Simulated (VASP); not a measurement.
**SnSe2: single point with PBE**

The system is SnSe2.

```xyz
3
Lattice="1.8950 1.0941 6.0269 -1.8950 1.0941 6.0269 0.0000 -2.1882 6.0269" Properties=species:S:1:pos:R:3 pbc="T T T"
Sn    0.0512   -0.0502   -0.0631
Se    0.0464    0.1750    7.7254
Se    0.0545   -0.1395    4.2730
```

```yaml
Program: VASP 6.6.1
Task: single point
Functional: PBE
Potentials_or_basis: VASP PAW PBE potentials, release 64 (Sn_d, Se)
Cutoff: 520 eV
k_mesh: 4 × 4 × 4
Occupations: fermi-dirac, width 0.039 eV
Spin: no spin polarisation
Dipole_correction: no
Further_INCAR_settings: ALGO = Normal; EDIFF = 1e-07; NBANDS = 20
```

| Item | Value |
| --- | --- |
| Pressure | 3.3 GPa |
| Largest force | 0.239 eV/Å |
| Band gap on the k mesh | zero (bands 13 and 14 overlap by 0.23 eV) |

Forces on the atoms (eV/Å):
```
Sn  -0.010  0.076  0.227
Se   0.003 -0.058 -0.090
Se   0.007 -0.018 -0.137
```

Stress tensor (GPa, compression positive):
```
 4.57 -0.02 -0.03
-0.02  4.29  0.65
-0.03  0.65  0.95
```

Levels at points of the mesh, in eV from the Fermi level:
```
           k point  band 9  band 10  band 11  band 12  band 13  band 14  band 15  band 16  band 17  band 18
(0.00, 0.00, 0.00)   -1.15    -0.97    -0.74    -0.66    -0.39    -0.10     3.69     4.24     4.26     7.35
(0.50, 0.00, 0.00)   -4.85    -3.81    -2.42    -1.67    -1.42     0.67     2.07     3.64     5.68     7.32
(0.00, 0.50, 0.00)   -4.84    -3.81    -2.43    -1.70    -1.42     0.68     2.09     3.66     5.66     7.33
(0.00, 0.00, 0.50)   -4.99    -3.54    -2.33    -1.56    -1.01     0.09     1.50     4.14     5.29     7.14
(0.50, 0.50, 0.00)   -4.67    -3.68    -2.85    -2.17    -0.57     0.84     2.87     3.61     3.95     6.16
(0.50, 0.00, 0.50)   -5.08    -3.48    -2.70    -1.61    -0.63     0.63     2.44     3.70     4.33     6.27
(0.00, 0.50, 0.50)   -5.07    -3.48    -2.70    -1.63    -0.64     0.65     2.46     3.69     4.34     6.28
(0.50, 0.50, 0.50)   -3.22    -1.45    -1.13    -0.18    -0.03     1.60     3.26     3.87     3.93     5.99
```

Wall time 4.4 min on 1 thread of Intel Xeon 8259CL, on a shared host, peak memory 0.33 GiB.

Caveat: the k points lie up to 0.49 Å⁻¹ apart; the atoms stand as in a frame of molecular dynamics; semilocal functionals underestimate gaps, and a narrow one can read as zero; spin-orbit coupling is left out, which moves the levels of the heavy elements.
